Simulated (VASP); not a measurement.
# MoS2 (P-3m1) in VASP: a series of runs, part 2 of 2

VASP 6.6.1.

**3. Single point, PBE+D3(BJ)**

This run uses another cell than the first one, of 18.04 Å³/atom.

File INCAR:

```
SYSTEM = MoS2
PREC = Accurate
ENCUT = 520
EDIFF = 1E-7
ISMEAR = 0
SIGMA = 0.05
LREAL = .FALSE.
LASPH = .TRUE.
NELM = 80
ALGO = Normal
ISIF = 2
LWAVE = .FALSE.
LCHARG = .FALSE.
GGA = PE
IVDW = 12
NBANDS = 35
```

File KPOINTS:

```
regular mesh
0
G
  12 12 4
  0 0 0
```

File POSCAR:

```
MoS2
1.0
    3.2438000000      0.0000000000      0.0000000000
   -1.6219000000      2.8092132048      0.0000000000
    0.0000000000      0.0000000000     11.8781000000
Mo S
2 4
Direct
    0.6666666667      0.3333333333      0.2501439769
    0.3333333333      0.6666666667      0.7498560231
    0.3333333333      0.6666666667      0.3795985159
    0.6666666667      0.3333333333      0.8793132861
    0.3333333333      0.6666666667      0.1206867139
    0.6666666667      0.3333333333      0.6204014841
```

Potentials or basis: VASP PAW PBE potentials, release 64 (Mo_sv, S).

Run with:

```sh
cat potpaw_PBE.64/Mo_sv/POTCAR potpaw_PBE.64/S/POTCAR > POTCAR
mpirun -np 1 vasp_std > vasp.out
```

OUTCAR:

```text
SYSTEM = MoS2
   PREC = Accurate
   ENCUT = 520
   EDIFF = 1E-7
   ISMEAR = 0
   LREAL = .FALSE.
   LASPH = .TRUE.
   NELM = 80
   ISIF = 2
   GGA = PE
   IVDW = 12
 IVDW          = 12

 ion  position               nearest neighbor table
   1  0.667  0.333  0.250-   3 2.42   3 2.42   3 2.42   5 2.42   5 2.42   5 2.42
   2  0.333  0.667  0.750-   6 2.42   6 2.42   6 2.42   4 2.42   4 2.42   4 2.42
   3  0.333  0.667  0.380-   1 2.42   1 2.42   1 2.42
   4  0.667  0.333  0.879-   2 2.42   2 2.42   2 2.42
   5  0.333  0.667  0.121-   1 2.42   1 2.42   1 2.42
   6  0.667  0.333  0.620-   2 2.42   2 2.42   2 2.42

  LATTYP: Found a hexagonal cell.
 ALAT       =     3.2438000000
 C/A-ratio  =     3.6617855601

  Lattice vectors:

 A1 = (   3.2438000000,   0.0000000000,   0.0000000000)
 A2 = (  -1.6219000000,   2.8092132048,   0.0000000000)
 A3 = (   0.0000000000,   0.0000000000,  11.8781000000)

Analysis of symmetry for initial positions (statically):
=====================================================================
 Subroutine PRICEL returns:
 Original cell was already a primitive cell.

 Routine SETGRP: Setting up the symmetry group for a
 hexagonal supercell.

 Subroutine GETGRP returns: Found 12 space group operations
[... 179 lines left out ...]

 k-point     1 :       0.0000    0.0000    0.0000
  band No.  band energies     occupation
      1     -54.1785      2.00000
      2     -54.1784      2.00000
      3     -28.2796      2.00000
      4     -28.2795      2.00000
      5     -28.1476      2.00000
      6     -28.1476      2.00000
[... 901 lines left out ...]
     34       9.9871      0.00000
     35      14.0913      0.00000

 [... further k-points ...]

------------------------ aborting loop because EDIFF is reached ----------------------------------------

 Edisp (eV)   -2.51587

 E8    (eV) :    -1.0146

  FORCE on cell =-STRESS in cart. coord.  units (eV):
  Direction    XX          YY          ZZ          XY          YZ          ZX
  --------------------------------------------------------------------------------------
  -------------------------------------------------------------------------------------
  Total      -5.33969    -5.33969    -0.15490     0.00000     0.00000     0.00000
  in kB     -79.03896   -79.03896    -2.29282     0.00000     0.00000     0.00000
  external pressure =      -53.46 kB  Pullay stress =        0.00 kB

 VOLUME and BASIS-vectors are now :
 -----------------------------------------------------------------------------
  energy-cutoff  :      520.00
  volume of cell :      108.24
      direct lattice vectors                 reciprocal lattice vectors
     3.243800000  0.000000000  0.000000000     0.308280412  0.177985779  0.000000000
    -1.621900000  2.809213205  0.000000000     0.000000000  0.355971558  0.000000000
     0.000000000  0.000000000 11.878100000     0.000000000  0.000000000  0.084188549

 POSITION                                       TOTAL-FORCE (eV/Angst)
 -----------------------------------------------------------------------------------
      1.62190      0.93640      2.97124         0.000000     -0.000000     -0.001437
     -0.00000      1.87281      8.90686        -0.000000      0.000000      0.001437
     -0.00000      1.87281      4.50891        -0.000000      0.000000     -0.086204
      1.62190      0.93640     10.44457         0.000000      0.000000     -0.082988
     -0.00000      1.87281      1.43353         0.000000      0.000000      0.082988
      1.62190      0.93640      7.36919         0.000000     -0.000000      0.086204
 -----------------------------------------------------------------------------------
    total drift:                               -0.000000      0.000000      0.000000

  FREE ENERGIE OF THE ION-ELECTRON SYSTEM (eV)
  ---------------------------------------------------
  free  energy   TOTEN  =       -46.0123609117 eV

  energy  without entropy=      -46.0123609117  energy(sigma->0) =      -46.01236091
```

It took 4.5 min on 1 thread of Oxide Virtual Turin-like, shared host; peak memory 0.32 GiB.

Results:

* Free energy: -46.0124 eV
* Pressure: -5.3 GPa
* Largest force: 0.086 eV/Å
* Band gap on the k mesh: 0.50 eV (least direct gap 1.40 eV)
* Dispersion energy per atom: -0.419 eV

Forces on the atoms (eV/Å):
```
Mo   0.000  0.000 -0.001
Mo   0.000  0.000  0.001
S    0.000  0.000 -0.086
S    0.000  0.000 -0.083
S    0.000  0.000  0.083
S    0.000  0.000  0.086
```

Caveat: the stress differs along the axes, from -8 to -0 GPa.

**4. Single point, PBE+D3(BJ)**

File INCAR:

```
ALGO = Normal
EDIFF = 1E-6
ENCUT = 520
GGA = PE
ISIF = 2
ISMEAR = 0
IVDW = 12
LASPH = True
LCHARG = True
LELF = True
LREAL = False
LVHAR = True
LWAVE = False
NBANDS = 35
NELM = 60
PREC = Accurate
SIGMA = 0.05
```

File KPOINTS:

```
k-points
0
Gamma
  12 12 4
```

POSCAR: that of step 3 with these lines changed.

```diff
@@ -2,5 +2,5 @@
 1.0
-    3.2438000000      0.0000000000      0.0000000000
-   -1.6219000000      2.8092132048      0.0000000000
-    0.0000000000      0.0000000000     11.8781000000
+    3.2123000000      0.0000000000      0.0000000000
+   -1.6061500000      2.7819334046      0.0000000000
+    0.0000000000      0.0000000000     12.0957854159
 Mo S
```

Run with:

```sh
cat potpaw_PBE.64/Mo_sv/POTCAR potpaw_PBE.64/S/POTCAR > POTCAR
mpirun -np 1 vasp_std > vasp.out
```

It took 4 min on 1 thread of Oxide Virtual Turin-like, shared host; peak memory 0.32 GiB.

It converged, with:

| Quantity | Value |
| --- | --- |
| Free energy | -46.0829 eV |
| Pressure | -5.6 GPa |
| Largest force | 0.386 eV/Å |
| Band gap on the k mesh | 0.78 eV (least direct gap 1.53 eV) |
| Dispersion energy per atom | -0.420 eV |

Forces in eV/Å, atoms in the order of the input:
```
Mo   0.000  0.000 -0.001
Mo   0.000  0.000  0.001
S    0.000  0.000 -0.386
S    0.000  0.000 -0.384
S    0.000  0.000  0.384
S    0.000  0.000  0.386
```

Stress tensor (GPa, compression positive):
```
-6.47  0.00  0.00
 0.00 -6.47  0.00
 0.00  0.00 -3.71
```

Levels at points of the mesh, in eV from the valence-band top:
```csv
k point,band 24,band 25,band 26,band 27,band 28,band 29
"(0.00, 0.00, 0.00)",-1.12,-1.03,0.00,1.88,1.88,1.92
"(0.50, 0.00, 0.00)",-1.68,-1.50,-1.31,1.36,1.42,1.77
"(0.00, 0.00, 0.50)",-2.28,-0.23,-0.22,1.89,1.89,1.89
"(0.50, 0.00, 0.50)",-1.80,-1.39,-1.39,1.38,1.39,1.91
```

Caveat: the cell stands under tension.

**5. Single point, PBE+D3(BJ)**

This run uses another cell than the first one, of 16.39 Å³/atom.

File INCAR:

```
SYSTEM = MoS2
PREC     = Accurate       ! precision mode
ENCUT    = 520            ! plane-wave cutoff, eV
EDIFF    = 1E-7           ! SCF threshold, eV
ISMEAR   = 0              ! smearing method
SIGMA    = 0.05           ! smearing width, eV
LREAL    = .FALSE.        ! projectors in reciprocal space
LASPH    = .TRUE.         ! aspherical terms in the spheres
NELM     = 80             ! most SCF steps
ALGO     = Fast           ! electronic algorithm
ISIF     = 2              ! what is computed and relaxed
LWAVE    = .FALSE.        ! write WAVECAR
LCHARG   = .FALSE.        ! write CHGCAR
GGA      = PE             ! functional
IVDW     = 12             ! dispersion correction
NBANDS   = 35             ! bands
```

File KPOINTS:

```
regular mesh
0
G
  12 12 4
  0 0 0
```

POSCAR: that of step 4 with these lines changed.

```diff
@@ -2,5 +2,5 @@
 1.0
-    3.2123000000      0.0000000000      0.0000000000
-   -1.6061500000      2.7819334046      0.0000000000
-    0.0000000000      0.0000000000     12.0957854159
+    3.1808000000      0.0000000000      0.0000000000
+   -1.5904000000      2.7546536043      0.0000000000
+    0.0000000000      0.0000000000     11.2249000000
 Mo S
```

Run with:

```sh
cat potpaw_PBE.64/Mo_sv/POTCAR potpaw_PBE.64/S/POTCAR > POTCAR
mpirun -np 1 vasp_std > vasp.out
```

Run time: 4.7 min. Hardware: 1 thread of Oxide Virtual Turin-like, shared host; peak memory 0.3 GiB.

Results (log left out):

| Quantity | Value |
| --- | --- |
| Free energy | -45.6836 eV |
| Pressure | 10.8 GPa |
| Largest force | 1.982 eV/Å |
| Band gap on the k mesh | zero (bands 26 and 27 overlap by 0.05 eV) |
| Dispersion energy per atom | -0.463 eV |

Forces on the atoms (eV/Å):
```
Mo   0.000  0.000 -0.002
Mo   0.000  0.000  0.002
S    0.000  0.000  1.976
S    0.000  0.000  1.982
S    0.000  0.000 -1.982
S    0.000  0.000 -1.976
```

Stress tensor (GPa, compression positive):
```
 4.84  0.00  0.00
 0.00  4.84  0.00
 0.00  0.00 22.64
```

Levels at points of the mesh, in eV from the Fermi level:
```tsv
k point	band 22	band 23	band 24	band 25	band 26	band 27	band 28	band 29	band 30	band 31
(0.00, 0.00, 0.00)	-3.22	-3.22	-1.31	-0.80	0.08	1.49	1.49	1.51	1.51	1.85
(0.50, 0.00, 0.00)	-2.83	-2.67	-2.47	-2.18	-1.76	0.81	0.92	1.36	1.58	2.54
(0.00, 0.00, 0.50)	-3.27	-2.77	-2.76	-0.12	-0.12	1.49	1.49	1.49	1.49	2.06
(0.50, 0.00, 0.50)	-2.97	-2.65	-2.65	-1.91	-1.91	0.85	0.86	1.49	1.49	2.96
```

Caveat: the stress differs along the axes, from 5 to 23 GPa; forces of over 1 eV/Å act on the atoms, so gaps and moduli don't describe the material at rest.

**6. Single point, PBE+D3(BJ)**

This run uses another cell than the first one, of 16.39 Å³/atom.

File INCAR:

```
ALGO = Fast
EDIFF = 1E-6
ENCUT = 520
GGA = PE
ISIF = 2
ISMEAR = 0
IVDW = 12
LASPH = T
LCHARG = F
LREAL = F
LWAVE = F
NBANDS = 35
NELM = 60
PREC = Accurate
SIGMA = 0.05
```

File KPOINTS:

```
k-points
0
Gamma
  12 12 4
```

POSCAR: that of step 5 with these lines changed.

```diff
@@ -2,5 +2,5 @@
 1.0
-    3.1808000000      0.0000000000      0.0000000000
-   -1.5904000000      2.7546536043      0.0000000000
-    0.0000000000      0.0000000000     11.2249000000
+    3.2123000000      0.0000000000      0.0000000000
+   -1.6061500000      2.7819334046      0.0000000000
+    0.0000000000      0.0000000000     11.0072000000
 Mo S
```

Potentials or basis: VASP PAW PBE potentials, release 64 (Mo_sv, S).

Run with:

```sh
cat potpaw_PBE.64/Mo_sv/POTCAR potpaw_PBE.64/S/POTCAR > POTCAR
mpirun -np 1 vasp_std > vasp.out
```

Wall time 6.9 min (1 thread of Oxide Virtual Turin-like, shared host); peak memory 0.3 GiB.

It converged, with:

```yaml
Free_energy: -45.4371 eV
Pressure: 11.3 GPa
Largest_force: 2.316 eV/Å
Band_gap_on_the_k_mesh: zero (bands 26 and 27 overlap by 0.38 eV)
Dispersion_energy_per_atom: -0.463 eV
```

Forces in eV/Å, atoms in the order of the input:
```
Mo   0.000  0.000 -0.002
Mo   0.000  0.000  0.002
S    0.000  0.000  2.308
S    0.000  0.000  2.316
S    0.000  0.000 -2.316
S    0.000  0.000 -2.308
```

Stress tensor (GPa, compression positive):
```
 3.50  0.00  0.00
 0.00  3.50  0.00
 0.00  0.00 26.76
```

Levels at points of the mesh, in eV from the Fermi level:
```
           k point  band 24  band 25  band 26  band 27  band 28  band 29
(0.00, 0.00, 0.00)    -0.90    -0.32     0.39     1.61     1.61     1.62
(0.50, 0.00, 0.00)    -2.30    -2.04    -1.51     0.85     0.98     1.40
(0.00, 0.00, 0.50)    -2.36     0.24     0.25     1.60     1.60     1.60
(0.50, 0.00, 0.50)    -2.63    -1.68    -1.68     0.90     0.90     1.50
```

Caveat: the stress differs along the axes, from 3 to 27 GPa; forces of over 1 eV/Å act on the atoms, so gaps and moduli don't describe the material at rest.

**7. Overview**

| cell | gap on the mesh (eV) | pressure (GPa) | largest force (eV/Å) |
| --- | --- | --- | --- |
| a = 3.181, b = 3.181, c = 12.313 Å, angles 90.0, 90.0, 120.0°, 6 atoms | 0.86 | -5.6 | 0.68 |
| a = 3.244, b = 3.244, c = 11.878 Å, angles 90.0, 90.0, 120.0°, 6 atoms | 0.50 | -5.3 | 0.09 |
| a = 3.212, b = 3.212, c = 12.096 Å, angles 90.0, 90.0, 120.0°, 6 atoms | 0.78 | -5.6 | 0.39 |
| a = 3.181, b = 3.181, c = 11.225 Å, angles 90.0, 90.0, 120.0°, 6 atoms | none | 10.8 | 1.98 |
| a = 3.212, b = 3.212, c = 11.007 Å, angles 90.0, 90.0, 120.0°, 6 atoms | none | 11.3 | 2.32 |

Alike in all rows: task single point; level PBE+D3(BJ); potentials or basis VASP PAW PBE potentials, release 64 (Mo_sv, S); no spin polarisation; k mesh 12 × 12 × 4; cutoff (eV) 520; smearing gaussian 0.05 eV.

Caveats: the cell stands under tension (at least some runs); forces of over 1 eV/Å act on the atoms, so gaps and moduli don't describe the material at rest (at least some runs); the stress differs along the axes, from -8 to -0 GPa (at least some runs); the stress differs along the axes, from 5 to 23 GPa (at least some runs); the stress differs along the axes, from 3 to 27 GPa (at least some runs).

Absolute energies hang on the potentials; compare differences alone.
